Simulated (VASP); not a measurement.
A run of VASP 6.6.1:

POSCAR

```
YbBPd3
1.0
    4.0811547500      0.0000000000      0.0000000000
    0.0000000000      4.0811547500      0.0000000000
    0.0000000000      0.0000000000      4.0811547500
Pd Yb B
3 1 1
Direct
    0.0000000000      0.5000000000      0.5000000000
    0.5000000000      0.0000000000      0.5000000000
    0.5000000000      0.5000000000      0.0000000000
    0.0000000000      0.0000000000      0.0000000000
    0.5000000000      0.5000000000      0.5000000000
```

The input INCAR.step1:

```
PREC = Accurate ; ENCUT = 520
ISMEAR = 0 ; SIGMA = 0.157
LREAL = F ; LASPH = T
NELM = 80 ; NBANDS = 36
GGA = PE ; ALGO = Normal
EDIFF = 1E-4 ; LWAVE = T
LCHARG = F
```

Contents of INCAR.step2:

```
PREC = Accurate ; ENCUT = 520
EDIFF = 1E-6 ; ISMEAR = 0
SIGMA = 0.157 ; LREAL = F
LASPH = T ; NELM = 80
ALGO = Normal ; ISIF = 2
LWAVE = F ; LCHARG = F
METAGGA = R2SCAN ; LMIXTAU = T
NBANDS = 36 ; ISTART = 1
```

File KPOINTS:

```
Automatic mesh
0
Gamma
  6 6 6
```

Potentials or basis: VASP PAW PBE potentials, release 64 (Pd, Yb, B).

Launch:

```bash
$ cat potpaw_PBE.64/Pd/POTCAR potpaw_PBE.64/Yb/POTCAR potpaw_PBE.64/B/POTCAR > POTCAR
$ cp INCAR.step1 INCAR
$ mpirun -np 1 vasp_std > vasp.out
$ cp INCAR.step2 INCAR
$ mpirun -np 1 vasp_std > vasp.out
```

Hardware: 1 thread of Intel Xeon 8481C, with other jobs on the host.

Problem. How long does it take, and how much memory?

Solution. Wall time 4.6 min on 1 thread of Intel Xeon 8481C, on a shared host, peak memory 0.22 GiB. Counts: k points 20.
